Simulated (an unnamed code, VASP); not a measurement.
## Two plane-wave programs on Nb3Sn

```xyz
8
Lattice="5.3045 0.0000 0.0000 0.0000 5.3045 0.0000 0.0000 0.0000 5.3045" Properties=species:S:1:pos:R:3 pbc="T T T"
Nb    1.3261    0.0000    2.6523
Nb    2.6523    3.9784    0.0000
Nb    3.9784    0.0000    2.6523
Nb    2.6523    1.3261    0.0000
Nb    0.0000    2.6523    3.9784
Nb    0.0000    2.6523    1.3261
Sn    0.0000    0.0000    0.0000
Sn    2.6523    2.6523    2.6523
```

Alike in both runs: functional r2SCAN; k mesh 5 × 5 × 5; occupations fermi-dirac, width 0.05 eV; no spin polarisation.

The unnamed code relaxed the structure, and its values are those at the end. VASP's run is a single point on that final structure, the one shown.

|  | VASP | unnamed code |
| --- | --- | --- |
| version | VASP 6.6.1 | unnamed code |
| potentials or method | VASP PAW PBE potentials, release 64 (Nb_sv, Sn_d), cutoff 520 eV | plane waves, PAW |
| valence electrons in the cell | 106 | 106 |

```csv
,VASP,unnamed code,unnamed code less VASP
pressure (GPa),-0.1,0.0,+0.10
```

VASP's potentials were made for PBE, not for r2SCAN.
